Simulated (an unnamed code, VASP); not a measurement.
## Na2Hf2Cd in VASP and in the unnamed code

```
Na Hf Cd
1.0
    -2.54460    2.54460    4.96284
     2.54460   -2.54460    4.96284
     2.54460    2.54460   -4.96284
Na Hf Cd
2 2 1
Direct
  0.75000 0.25000 0.50000
  0.25000 0.75000 0.50000
  0.50000 0.00000 0.50000
  0.00000 0.50000 0.50000
  0.00000 0.00000 0.00000
```

Alike in both runs: task relaxation of cell and atoms; functional PBE; k mesh 5 × 5 × 5; occupations gaussian, width 0.2 eV; no spin polarisation.

|  | VASP | unnamed code |
| --- | --- | --- |
| version | VASP 6.6.1 | unnamed code |
| potentials or method | VASP PAW PBE potentials, release 64 (Na_pv, Hf_pv, Cd), cutoff 600 eV | scalar-relativistic, plane waves, PAW |
| valence electrons in the cell | 46 | 90 |

|  | VASP | unnamed code | unnamed code less VASP |
| --- | --- | --- | --- |
| gap on the k mesh at the Fermi level, each at its own relaxed structure (eV) | none | none | - |
| relaxed volume (Å³/atom) | 37.21 | 37.52 | +0.312 |
| relaxed cell length with the largest relative difference (Å) | 7.590 | 7.609 | +0.0196 |

A gap of «none» marks a metal or a gap that the smearing closes. VASP's potentials hold 46 valence electrons a cell and the unnamed code's 90, so a difference there can come from the potentials and not from the codes.

Neither program's run includes spin-orbit coupling. Noted on VASP's run: the volume moved by over 15 %.

How long it took:

|  | VASP | unnamed code |
| --- | --- | --- |
| wall time | not given | 87 s |
| run on | 1 core | 1 thread |
| processor | Intel Xeon Platinum 8259CL (Skylake/Cascade Lake) | Arm Neoverse V2 |
| launch command | `mpirun -np 1 vasp_std > vasp.out` | `dft run input.yaml --threads 1 --pin off --max-ram 2560MiB --backend cpu --events-out ev --progress --plain --runs-dir out` |

Each run was timed once on a host shared with other jobs, which can slow it. The unnamed code's time covers its whole relaxation, of 11 steps. The unnamed code was a development build.
